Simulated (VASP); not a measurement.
Write the native input for VASP 6.6.1 that does the following.

```
Task                   : single point
Functional             : PBE
Potentials or basis    : VASP PAW PBE potentials, release 64 (Si, Hf_pv)
Cutoff                 : 520 eV
k mesh                 : 10 × 5 × 1
Occupations            : gaussian, width 0.1 eV
Spin                   : no spin polarisation
Dipole correction      : yes
Further INCAR settings : LREAL = Auto; ALGO = Fast; EDIFF = 1e-06; NBANDS = 90; ISYM = 0
```

The structure of HfSi2 lies in POSCAR:

```
HfSi2
1.0
    3.6826381087      0.0000000000      0.0000000000
   -1.8413190543      8.1625312873      0.0000000000
    0.0000000000      0.0000000000     27.7265484176
Si Hf
16 8
Direct
    0.8979229094      0.7957391013      0.2778905096
    0.1070696884      0.2140978576      0.3015750005
    0.3283624579      0.6566068597      0.3185513523
    0.8814427046      0.7628530645      0.3773891898
    0.0909475619      0.1818329573      0.3865386517
    0.2265838225      0.4531129131      0.4204961710
    0.4313102015      0.8625949216      0.4348164412
    0.9815167518      0.9630316879      0.4946065652
    0.1899101266      0.3798423977      0.5043444743
    0.3260375044      0.6520937228      0.5411230976
    0.5308823897      0.0618009545      0.5524822622
    0.0837245269      0.1674237717      0.6088133559
    0.2844363993      0.5689963220      0.6244438512
    0.4120412053      0.8242124975      0.6704679869
    0.6329779176      0.2660024685      0.6693806913
    0.1764144868      0.3527514035      0.7262616111
    0.4958719314      0.9917002977      0.3422522639
    0.7103467071      0.4205551656      0.3493409561
    0.5965744468      0.1931263746      0.4585892558
    0.8154050237      0.6307344955      0.4704101951
    0.6986895591      0.3974536079      0.5746679825
    0.9162820017      0.8326238765      0.5900221003
    0.7922974269      0.5847524189      0.6920407173
    0.0196028166      0.0393619985      0.6967182068
```

These files were run (other wordings do the same):

INCAR

```
SYSTEM = HfSi2
PREC     = Accurate       ! precision mode
ENCUT    = 520            ! plane-wave cutoff, eV
EDIFF    = 1E-6           ! SCF threshold, eV
ISMEAR   = 0              ! smearing method
SIGMA    = 0.1            ! smearing width, eV
LREAL    = Auto         
LASPH    = .True.         ! aspherical terms in the spheres
NELM     = 80             ! most SCF steps
ALGO     = Fast           ! electronic algorithm
ISIF     = 2              ! what is computed and relaxed
LWAVE    = .False.        ! write WAVECAR
LCHARG   = .False.        ! write CHGCAR
LDIPOL   = .True.       
IDIPOL   = 3            
DIPOL    = 0.5 0.5 0.503
GGA      = PE             ! functional
ISYM     = 0            
NBANDS   = 90             ! bands
KPAR     = 4
```

KPOINTS

```
regular mesh
0
Gamma
  10 5 1
  0 0 0
```

Potentials or basis: VASP PAW PBE potentials, release 64 (Si, Hf_pv).

Launch:

```console
$ cat potpaw_PBE.64/Si/POTCAR potpaw_PBE.64/Hf_pv/POTCAR > POTCAR
$ mpirun -np 4 vasp_std > vasp.out
```

It gave:

| Quantity | Value |
| --- | --- |
| Largest force | 0.024 eV/Å |
| Band gap on the k mesh | zero (bands 72 and 73 overlap by 0.33 eV) |

Caveat: spin-orbit coupling is left out, which moves the levels of the heavy elements.

It took 46 min on 4 MPI ranks on Oxide Virtual Turin-like Processor, with other jobs on the host, peak memory 1.6 GiB a rank.
